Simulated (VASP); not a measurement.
Set up this calculation in VASP 6.6.1, as the native input.

- Task: single point
- Functional: PBE
- Potentials or basis: VASP PAW PBE potentials, release 64 (Ti_sv, Si)
- Cutoff: 520 eV
- k mesh: 8 × 8 × 8
- Occupations: fermi-dirac, width 0.08 eV
- Spin: no spin polarisation
- Dipole correction: no
- Further INCAR settings: ALGO = Normal; EDIFF = 1e-06; NBANDS = 29

The structure of TiSi2 lies in POSCAR:

```
TiSi2
1.0
    0.0000000000      4.1316811636      4.2756579113
    2.3944286297      0.0000000000      4.2756579113
    2.3944286297      4.1316811636      0.0000000000
Ti Si
2 4
Direct
    0.7500000000      0.7500000000      0.7500000000
    0.5000000000      0.5000000000      0.5000000000
    0.0830000000      0.4170000000      0.0830000000
    0.4170000000      0.0830000000      0.4170000000
    0.1670000000      0.8330000000      0.1670000000
    0.8330000000      0.1670000000      0.8330000000
```

The input as run:

INCAR

```
SYSTEM = TiSi2
ALGO = Normal
EDIFF = 1E-6
ENCUT = 520
GGA = PE
ISIF = 2
ISMEAR = -1
LASPH = .True.
LCHARG = .False.
LREAL = .False.
LWAVE = .False.
NBANDS = 29
NELM = 60
PREC = Accurate
SIGMA = 0.08
```

KPOINTS

```
k-points
0
Gamma
  8 8 8
  0 0 0
```

Potentials or basis: VASP PAW PBE potentials, release 64 (Ti_sv, Si).

Command:

```sh
$ cat potpaw_PBE.64/Ti_sv/POTCAR potpaw_PBE.64/Si/POTCAR > POTCAR
$ mpirun -np 1 vasp_std > vasp.out
```

Results of the run:

The pressure is 0.8 GPa. The largest force is 0.200 eV/Å and the band gap on the k mesh is zero (bands 20 and 21 overlap by 1.83 eV).

It took 4.7 min on 1 thread of Oxide Virtual Turin-like Processor, on a shared host, peak memory 0.32 GiB.
